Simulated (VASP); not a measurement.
**TbGa2O3: single point with PBE**

The system is TbGa2O3.

```
CELL_PARAMETERS angstrom
3.99904 0.00000 0.00000
-1.99952 3.46327 0.00000
0.00000 0.00000 6.34809
ATOMIC_POSITIONS crystal
Tb 0.00000 0.00000 0.00000
Ga 0.66667 0.33333 0.41757
Ga 0.33333 0.66667 0.58243
O 0.66667 0.33333 0.12197
O 0.33333 0.66667 0.87803
O 0.00000 0.00000 0.50000
```

The cell was built from a structure type or drawn by symmetry, and may not be a known phase.

```
Program                : VASP 6.6.1
Task                   : single point
Functional             : PBE
Potentials or basis    : VASP PAW PBE potentials, release 64 (Tb_3, Ga_d, O), 4f in core
Cutoff                 : 600 eV
k mesh                 : 6 × 6 × 4
Occupations            : gaussian, width 0.1 eV
Spin                   : no spin polarisation
Dipole correction      : no
Mended                 : yes
Further INCAR settings : ALGO = Normal; EDIFF = 1e-06; NBANDS = 36
```

```yaml
Pressure: 0.3 GPa
Largest_force: 0.048 eV/Å
Band_gap_on_the_k_mesh: zero (an odd number of electrons rules out a gap without spin polarisation)
```

Forces in eV/Å, atoms in the order of the input:
```
Tb   0.000  0.000  0.000
Ga   0.000  0.000  0.048
Ga   0.000  0.000 -0.048
O    0.000  0.000 -0.037
O    0.000  0.000  0.037
O    0.000  0.000  0.000
```

Stress tensor (GPa, compression positive):
```
0.10 0.00 0.00
0.00 0.10 0.00
0.00 0.00 0.63
```

Levels at points of the mesh, in eV from the Fermi level:
| k point | band 22 | band 23 | band 24 | band 25 | band 26 | band 27 | band 28 | band 29 | band 30 | band 31 |
| --- | --- | --- | --- | --- | --- | --- | --- | --- | --- | --- |
| (0.00, 0.00, 0.00) | -4.52 | -4.44 | -3.41 | -3.36 | -3.36 | 1.68 | 1.69 | 1.69 | 2.27 | 2.27 |
| (0.50, 0.00, 0.00) | -4.56 | -4.10 | -3.95 | -3.38 | -2.40 | 0.25 | 1.66 | 1.89 | 2.90 | 3.53 |
| (0.00, 0.00, 0.50) | -4.36 | -3.98 | -3.60 | -3.60 | -3.46 | 1.39 | 1.85 | 1.85 | 2.38 | 2.38 |
| (0.50, 0.00, 0.50) | -4.41 | -4.13 | -4.07 | -3.59 | -2.44 | 0.28 | 1.96 | 2.42 | 2.81 | 2.88 |

Run time: 42 s on 1 thread of Intel(R) Xeon(R) 6975P-C (Granite Rapids), with other jobs on the host, peak memory 0.27 GiB.

Caveat: spin-orbit coupling is left out, which moves the levels of the heavy elements; the 4f electrons are frozen in the core, so they carry no moment and show no levels; an odd number of electrons without spin polarisation forces a metal; a magnetic or distorted state may lie lower; the run has no spin polarisation. Spin polarisation is off, so any magnetic state and its effect on volume and gap are missing.
